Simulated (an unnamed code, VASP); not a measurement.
**One calculation of Mn3Sn, two programs**

Contents of INCAR:

```
SYSTEM = Mn3Sn
PREC = Accurate
ENCUT = 500
EDIFF = 1E-6
ISMEAR = 0
SIGMA = 0.05
LREAL = .False.
LASPH = .True.
NELM = 120
ALGO = Normal
ISIF = 2
LWAVE = .False.
LCHARG = .False.
GGA = PE
NBANDS = 63
GGA_COMPAT = .False.
```

File KPOINTS:

```
regular mesh
0
Gamma
  8 8 8
  0 0 0
```

POSCAR

```
Mn3Sn
1.0
    5.5832669247      0.0000000000      0.0000000000
   -2.7916334624      4.8352509929      0.0000000000
    0.0000000000      0.0000000000      4.4779350426
Mn Sn
6 2
Direct
    0.8389627558      0.6779255116      0.2500000000
    0.1610372442      0.8389627558      0.7500000000
    0.3220744884      0.1610372442      0.2500000000
    0.1610372442      0.3220744884      0.7500000000
    0.8389627558      0.1610372442      0.2500000000
    0.6779255116      0.8389627558      0.7500000000
    0.3333333333      0.6666666667      0.2500000000
    0.6666666667      0.3333333333      0.7500000000
```

Input for the unnamed code:

```yaml
crystal:
  lattice:
    - [5.5832669247, 0.0, 0.0]
    - [-2.7916334624, 4.8352509929, 0.0]
    - [0.0, 0.0, 4.4779350426]
  atoms:
    - { symbol: Mn, position: [0.8389627558, 0.6779255116, 0.25] }
    - { symbol: Mn, position: [0.1610372442, 0.8389627558, 0.75] }
    - { symbol: Mn, position: [0.3220744884, 0.1610372442, 0.25] }
    - { symbol: Mn, position: [0.1610372442, 0.3220744884, 0.75] }
    - { symbol: Mn, position: [0.8389627558, 0.1610372442, 0.25] }
    - { symbol: Mn, position: [0.6779255116, 0.8389627558, 0.75] }
    - { symbol: Sn, position: [0.3333333333, 0.6666666667, 0.25] }
    - { symbol: Sn, position: [0.6666666667, 0.3333333333, 0.75] }
basis:
  ecutwfc: 420
  ecutrho_ratio: 4
kpoints:
  mp_grid: { grid: [8, 8, 8] }
hamiltonian:
  xc: pbe
scf:
  occupations: { method: gaussian, width: 0.05 }
output:
  forces: true
  stress: true
  eigenvalues: true
```

Alike in both runs: task single point; functional PBE; k mesh 8 × 8 × 8; occupations gaussian, width 0.05 eV; no spin polarisation.

|  | VASP | unnamed code |
| --- | --- | --- |
| version | VASP 6.6.1 | unnamed code |
| potentials or method | VASP PAW PBE potentials, release 64 (Mn_pv, Sn_d) | scalar-relativistic, plane waves, PAW |
| plane-wave cutoff (eV) | 500 | 420 |
| valence electrons in the cell | 106 | 118 |

|  | VASP | unnamed code | unnamed code less VASP |
| --- | --- | --- | --- |
| gap on the k mesh at the Fermi level (eV) | none | none | - |
| pressure (GPa) | -20.7 | -20.8 | -0.03 |
| traceless stress, the component that is largest in VASP (GPa) | -0.67 | -0.69 | -0.019 |
| rms of the force components (eV/Å) | 0.315 | 0.316 | +0.0004 |

Atom by atom the forces differ by 0.000 eV/Å (rms over components). A gap of «none» marks a metal or a gap that the smearing closes. VASP's potentials hold 106 valence electrons a cell and the unnamed code's 118, so a difference there can come from the potentials and not from the codes.

Run times:

|  | unnamed code | VASP |
| --- | --- | --- |
| wall time | 3.8 s | not given |
| run on | 2 threads | 1 core |
| processor | AMD EPYC 9R45 (Zen 5) | virtual AMD Turin |
| launch command | `dft run input.yaml --threads 2 --pin off --max-ram 5120MiB --backend cpu --events-out ev --progress --plain --runs-dir out` | `mpirun -np 1 vasp_std > vasp.out` |

Each time is that of a single run on a shared host, so it is rough. A time includes anything else that the run computed. The unnamed code was a development build.
